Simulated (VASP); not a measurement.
# Mg3ZnC (Pm-3m) in VASP: notebook

Runs on Mg3ZnC. Level: PBEsol. Tasks: single point.

Everything below comes from runs of VASP 6.6.1. Logs are shortened: lines on timing, memory, paths and dates and some standing lists are left out, and cuts for length are marked.

### Step 1. The cell of the first run

It takes space group Pm-3m (No. 221, cubic). Conventional cell: a = 4.465 Å, b = 4.465 Å, c = 4.465 Å, α = 90.00°, β = 90.00°, γ = 90.00°. Within 3.0 Å of Mg (site symmetry 4/mmm) lie 2 C at 2.23 Å. Zn (site symmetry m-3m) has 12 Mg at 3.16 Å and 8 C at 3.87 Å within 4.2 Å. Within 3.0 Å of C (site symmetry m-3m) lie 6 Mg at 2.23 Å.

### Step 2. Single point, PBEsol

The input, INCAR:

```
ALGO     = Normal         # electronic algorithm
EDIFF    = 1E-6           # SCF threshold, eV
ENCUT    = 600            # plane-wave cutoff, eV
GGA      = PS             # functional
GGA_COMPAT= F            
ISIF     = 2              # what is computed and relaxed
ISMEAR   = 1              # smearing method
LASPH    = T              # aspherical terms in the spheres
LCHARG   = F              # write CHGCAR
LREAL    = F              # projectors in reciprocal space
LWAVE    = F              # write WAVECAR
NBANDS   = 19             # bands
NELM     = 120            # most SCF steps
PREC     = Accurate       # precision mode
SIGMA    = 0.1            # smearing width, eV
```

The input, KPOINTS:

```
k-points
0
Gamma
  5 5 5
```

The input, POSCAR:

```
Mg3ZnC
1.0
    4.4649235846      0.0000000000      0.0000000000
    0.0000000000      4.4649235846      0.0000000000
    0.0000000000      0.0000000000      4.4649235846
Mg Zn C
3 1 1
Direct
    0.0000000000      0.5000000000      0.5000000000
    0.5000000000      0.5000000000      0.0000000000
    0.5000000000      0.0000000000      0.5000000000
    0.0000000000      0.0000000000      0.0000000000
    0.5000000000      0.5000000000      0.5000000000
```

Potentials or basis: VASP PAW PBE potentials, release 64 (Mg, Zn, C).

Launch:

```
$ cat potpaw_PBE.64/Mg/POTCAR potpaw_PBE.64/Zn/POTCAR potpaw_PBE.64/C/POTCAR > POTCAR
$ mpirun -np 1 vasp_std > vasp.out
```

OUTCAR:

```text
EDIFF = 1E-6
   ENCUT = 600
   GGA = PS
   ISIF = 2
   ISMEAR = 1
   LASPH = T
   LREAL = F
   NELM = 120
   PREC = Accurate

 ion  position               nearest neighbor table
   1  0.000  0.500  0.500-   5 2.23   5 2.23   4 3.16   2 3.16   2 3.16   4 3.16   3 3.16   4 3.16
                             4 3.16   2 3.16   3 3.16   3 3.16   2 3.16   3 3.16
   2  0.500  0.500  0.000-   5 2.23   5 2.23   4 3.16   1 3.16   1 3.16   3 3.16   3 3.16   3 3.16
                             4 3.16   3 3.16   1 3.16   4 3.16   1 3.16   4 3.16
   3  0.500  0.000  0.500-   5 2.23   5 2.23   4 3.16   1 3.16   2 3.16   4 3.16   1 3.16   2 3.16
                             2 3.16   2 3.16   1 3.16   4 3.16   4 3.16   1 3.16
   4  0.000  0.000  0.000-   1 3.16   2 3.16   3 3.16   1 3.16   3 3.16   1 3.16   2 3.16   1 3.16
                             2 3.16   3 3.16   3 3.16   2 3.16
   5  0.500  0.500  0.500-   1 2.23   2 2.23   3 2.23   2 2.23   3 2.23   1 2.23

  LATTYP: Found a simple cubic cell.
 ALAT       =     4.4649235846

  Lattice vectors:

 A1 = (   4.4649235846,   0.0000000000,   0.0000000000)
 A2 = (   0.0000000000,   4.4649235846,   0.0000000000)
 A3 = (   0.0000000000,   0.0000000000,   4.4649235846)

Analysis of symmetry for initial positions (statically):
=====================================================================
 Subroutine PRICEL returns:
 Original cell was already a primitive cell.

 Routine SETGRP: Setting up the symmetry group for a
 simple cubic supercell.

 Subroutine GETGRP returns: Found 48 space group operations
 (whereof 48 operations were pure point group operations)
 out of a pool of 48 trial point group operations.

The static configuration has the point symmetry O_h .

Analysis of symmetry for dynamics (positions and initial velocities):
=====================================================================
 Subroutine PRICEL returns:
 Original cell was already a primitive cell.

 Routine SETGRP: Setting up the symmetry group for a
 simple cubic supercell.

 Subroutine GETGRP returns: Found 48 space group operations
 (whereof 48 operations were pure point group operations)
 out of a pool of 48 trial point group operations.

The dynamic configuration has the point symmetry O_h .

 Subroutine INISYM returns: Found 48 space group operations
 (whereof 48 operations are pure point group operations),
 and found     1 'primitive' translations

----------------------------------------------------------------------------------------

                                     Primitive cell

  volume of cell :      89.0107

  direct lattice vectors                    reciprocal lattice vectors
     4.464923585  0.000000000  0.000000000     0.223967999  0.000000000  0.000000000
     0.000000000  4.464923585  0.000000000     0.000000000  0.223967999  0.000000000
     0.000000000  0.000000000  4.464923585     0.000000000  0.000000000  0.223967999

  length of vectors
     4.464923585  4.464923585  4.464923585     0.223967999  0.223967999  0.223967999

  position of ions in fractional coordinates (direct lattice)
     0.000000000  0.500000000  0.500000000
     0.500000000  0.500000000  0.000000000
     0.500000000  0.000000000  0.500000000
     0.000000000  0.000000000  0.000000000
     0.500000000  0.500000000  0.500000000

  ion indices of the primitive-cell ions
   primitive index   ion index
                 1           1
                 2           2
                 3           3
                 4           4
                 5           5

----------------------------------------------------------------------------------------

 KPOINTS: k-points

Automatic generation of k-mesh.
 Grid dimensions read from file:
 generate k-points for:    5    5    5

 Generating k-lattice:

  Cartesian coordinates                     Fractional coordinates (reciprocal lattice)
     0.044793600  0.000000000  0.000000000     0.200000000  0.000000000  0.000000000
     0.000000000  0.044793600  0.000000000     0.000000000  0.200000000  0.000000000
     0.000000000  0.000000000  0.044793600     0.000000000  0.000000000  0.200000000

  Length of vectors
     0.044793600  0.044793600  0.044793600

  Shift w.r.t. Gamma in fractional coordinates (k-lattice)
     0.000000000  0.000000000  0.000000000

 Subroutine IBZKPT returns following result:
 ===========================================

 Found     10 irreducible k-points:

 Following reciprocal coordinates:
            Coordinates               Weight
  0.000000  0.000000  0.000000      1.000000
  0.200000  0.000000  0.000000      6.000000
  0.400000  0.000000  0.000000      6.000000
  0.200000  0.200000  0.000000     12.000000
  0.400000  0.200000  0.000000     24.000000
  0.400000  0.400000  0.000000     12.000000
  0.200000  0.200000  0.200000      8.000000
  0.400000  0.200000  0.200000     24.000000
  0.400000  0.400000  0.200000     24.000000
  0.400000  0.400000  0.400000      8.000000
   k-points           NKPTS =     10   k-points in BZ     NKDIM =     10   number of bands    NBANDS=     19
   number of dos      NEDOS =    301   number of ions     NIONS =      5
   total plane-waves  NPLWV =  46656
   dimension x,y,z NGX =    36 NGY =   36 NGZ =   36
   dimension x,y,z NGXF=    72 NGYF=   72 NGZF=   72
   ions per type =               3   1   1
   NGX,Y,Z   is equivalent  to a cutoff of  13.40, 13.40, 13.40 a.u.
   NGXF,Y,Z  is equivalent  to a cutoff of  26.81, 26.81, 26.81 a.u.
 SYSTEM =  unknown system
   PREC   = accura    normal or accurate (medium, high low for compatibility)
   ISTART =      0    job   : 0-new  1-cont  2-samecut
   ICHARG =      2    charge: 1-file 2-atom 10-const
   ISPIN  =      1    spin polarized calculation?
   LNONCOLLINEAR =      F non collinear calculations
   LSORBIT =      F    spin-orbit coupling
   LASPH  =      T    aspherical Exc in radial PAW
   ENCUT  =  600.0 eV  44.10 Ry    6.64 a.u.   8.92  8.92  8.92*2*pi/ulx,y,z
   NELM   =    120;   NELMIN=  2; NELMDL= -5     # of ELM steps
   EDIFF  = 0.1E-05   stopping-criterion for ELM
   LREAL  =      F    real-space projection
   EDIFFG = 0.1E-04   stopping-criterion for IOM
   NSW    =      0    number of steps for IOM
   IBRION =     -1    ionic relax: 0-MD 1-quasi-New 2-CG
   NFREE  =      0    steps in history (QN), initial steepest desc. (CG)
   ISIF   =      2    stress and relaxation
   ISYM   =      2    0-nonsym 1-usesym 2-fastsym
   POTIM  = 0.5000    time-step for ionic-motion
   TEBEG  =    0.0;   TEEND  =   0.0 temperature during run
   PSTRESS=    0.0 pullay stress
   NELECT =      22.0000    total number of electrons
   NUPDOWN=      -1.0000    fix difference up-down
   EMIN   =  10.00;   EMAX   =-10.00  energy-range for DOS
   EFERMI =   0.00;   METHOD = LEGACY
   ISMEAR =     1;   SIGMA  =   0.10  broadening in eV -4-tet -1-fermi 0-gaus
   EFERMI_NEDOS =   21; number of points for ismear=-14 and -15
   IALGO  =     38    algorithm
   IMIX   =      4    mixing-type and parameters
     AMIX     =   0.40;   BMIX     =  1.00
     AMIX_MAG =   1.60;   BMIX_MAG =  1.00
  volume/ion in A,a.u.               =      17.80       120.13
  Fermi-wavevector in a.u.,A,eV,Ry     =   1.027389  1.941484 14.361340  1.055529
  Thomas-Fermi vector in A             =   2.161332
   LORBIT       =      0    0 simple, 1 ext, 2 COOP (PROOUT), +10 PAW based schemes
   GGA     = PS    functional components
   LHFCALC =     F    Hartree Fock is set to
   AEXX    =    0.0000 exact exchange contribution
   IVDW    =     0    specifies the selected vdW correction
   LEPSILON=     F    determine dielectric tensor
   LRPA    =     F    only Hartree local field effects (RPA)
 non-spin polarized calculation
 Methfessel and Paxton  Order N= 1 SIGMA  =   0.10
  energy-cutoff  :      600.00
  volume of cell :       89.01
 maximum number of plane-waves:      2995
 NGX is ok and might be reduce to    36

 number of electron      22.0000011 magnetization

 Free energy of the ion-electron system (eV)
  ---------------------------------------------------
  ext. energy  EPLUGINS =         0.00000000
  ---------------------------------------------------
  free energy    TOTEN  =       -15.32747395 eV

  energy without entropy =      -15.32963455  energy(sigma->0) =      -15.32819415

 E-fermi :   2.6502     XC(G=0):  -9.4183

 val. band max:        2.5915695939   @ k =   0.4000   0.2000   0.2000
 cond. band min:       2.7023489754   @ k =   0.2000   0.2000   0.0000
 fundamental gap:      0.1107793815
 Fermi energy:         2.6502279648

 k-point     1 :       0.0000    0.0000    0.0000
  band No.  band energies     occupation
      1      -7.7843      2.00000
      2      -4.3678      2.00000
      3      -4.3678      2.00000
      4      -4.3204      2.00000
      5      -4.3204      2.00000
      6      -4.3204      2.00000
[... 11 lines left out ...]
     18       9.4715      0.00000
     19       9.4715      0.00000

 k-point     2 :       0.2000    0.0000    0.0000
  band No.  band energies     occupation
      1      -7.6588      2.00000
      2      -4.3651      2.00000
      3      -4.3566      2.00000
      4      -4.3291      2.00000
      5      -4.3291      2.00000
      6      -4.3196      2.00000
[... 11 lines left out ...]
     18       8.8174      0.00000
     19       9.0192      0.00000

 k-point     3 :       0.4000    0.0000    0.0000
  band No.  band energies     occupation
      1      -7.4238      2.00000
      2      -4.3607      2.00000
      3      -4.3544      2.00000
      4      -4.3428      2.00000
      5      -4.3428      2.00000
      6      -4.3181      2.00000
[... 126 lines left out ...]
      1      -7.0847      2.00000
      2      -4.3618      2.00000
      3      -4.3542      2.00000
      4      -4.3360      2.00000
      5      -4.3263      2.00000
      6      -4.2952      2.00000
[... 11 lines left out ...]
     18      10.7071      0.00000
     19      10.9716      0.00000

 k-point    10 :       0.4000    0.4000    0.4000
  band No.  band energies     occupation
      1      -6.9401      2.00000
      2      -4.3819      2.00000
      3      -4.3819      2.00000
      4      -4.3643      2.00000
      5      -4.2941      2.00000
      6      -4.2941      2.00000
[... 11 lines left out ...]
     18      12.4454      0.00000
     19      12.4454      0.00000

------------------------ aborting loop because EDIFF is reached ----------------------------------------

  FORCE on cell =-STRESS in cart. coord.  units (eV):
  Direction    XX          YY          ZZ          XY          YZ          ZX
  --------------------------------------------------------------------------------------
  -------------------------------------------------------------------------------------
  Total       -2.3975780     -2.3975780     -2.3975780     -0.0000000     -0.0000000      0.0000000
  in kB      -43.1560046    -43.1560046    -43.1560046     -0.0000000     -0.0000000      0.0000000
  external PRESSURE =     -43.1560046 kB  Pullay stress =       0.0000000 kB

 VOLUME and BASIS-vectors are now :
 -----------------------------------------------------------------------------
  energy-cutoff  :      600.00
  volume of cell :       89.01
      direct lattice vectors                 reciprocal lattice vectors
     4.464923585  0.000000000  0.000000000     0.223967999  0.000000000  0.000000000
     0.000000000  4.464923585  0.000000000     0.000000000  0.223967999  0.000000000
     0.000000000  0.000000000  4.464923585     0.000000000  0.000000000  0.223967999

 POSITION                                       TOTAL-FORCE (eV/Angst)
 -----------------------------------------------------------------------------------
      0.00000      2.23246      2.23246         0.000000      0.000000      0.000000
      2.23246      2.23246      0.00000         0.000000      0.000000      0.000000
      2.23246      0.00000      2.23246         0.000000      0.000000      0.000000
      0.00000      0.00000      0.00000         0.000000      0.000000      0.000000
      2.23246      2.23246      2.23246         0.000000      0.000000      0.000000
 -----------------------------------------------------------------------------------
    total drift:                                0.000000      0.000000      0.000000

  FREE ENERGIE OF THE ION-ELECTRON SYSTEM (eV)
  ---------------------------------------------------
  free  energy   TOTEN  =       -15.3274739513 eV

  energy  without entropy=      -15.3296345483  energy(sigma->0) =      -15.32819415
```

Run time: 21 s. Hardware: 1 thread of Intel Xeon 8481C, shared host; peak memory 0.21 GiB.

What came out:

```yaml
Free_energy: -15.3275 eV
Pressure: -4.3 GPa
Band_gap_on_the_k_mesh: zero (bands 11 and 12 overlap by 2.84 eV)
```

Caveat: the cell stands under tension; the PAW data sets were made with another functional, which shifts forces and pressure a little.

### Step 3. Single point, PBEsol

This run uses another cell than the first one, of 16.09 Å³/atom.

The input, INCAR:

```
ALGO = Normal
EDIFF = 1E-6
ENCUT = 600
GGA = PS
GGA_COMPAT = F
ISIF = 2
ISMEAR = 1
LASPH = T
LCHARG = F
LREAL = F
LWAVE = F
NBANDS = 19
NELM = 120
PREC = Accurate
SIGMA = 0.1
```

KPOINTS is that of step 2.

Edit POSCAR of step 2 so:

```diff
@@ -2,5 +2,5 @@
 1.0
-    4.4649235846      0.0000000000      0.0000000000
-    0.0000000000      4.4649235846      0.0000000000
-    0.0000000000      0.0000000000      4.4649235846
+    4.3169683897      0.0000000000      0.0000000000
+    0.0000000000      4.3169683897      0.0000000000
+    0.0000000000      0.0000000000      4.3169683897
 Mg Zn C
```

Potentials or basis: VASP PAW PBE potentials, release 64 (Mg, Zn, C).

Launch:

```
$ cat potpaw_PBE.64/Mg/POTCAR potpaw_PBE.64/Zn/POTCAR potpaw_PBE.64/C/POTCAR > POTCAR
$ mpirun -np 1 vasp_std > vasp.out
```

Wall time 22 s (1 thread of Intel Xeon (Emerald Rapids), shared host); peak memory 0.21 GiB.

It converged, with:

```yaml
Free_energy: -15.4033 eV
Pressure: 2.0 GPa
Band_gap_on_the_k_mesh: zero (bands 11 and 12 overlap by 3.18 eV)
```

Levels at points of the mesh, in eV from the Fermi level:
| k point | band 6 | band 7 | band 8 | band 9 | band 10 | band 11 | band 12 | band 13 | band 14 | band 15 |
| --- | --- | --- | --- | --- | --- | --- | --- | --- | --- | --- |
| (0.00, 0.00, 0.00) | -7.11 | -5.24 | -2.69 | -2.69 | -2.69 | 1.83 | 1.83 | 2.88 | 2.88 | 2.88 |

Caveat: the PAW data sets were made with another functional, which shifts forces and pressure a little.

[end of part 1 of 2]

The gap in the log of VASP goes by the Fermi energy; the results here count the filled bands.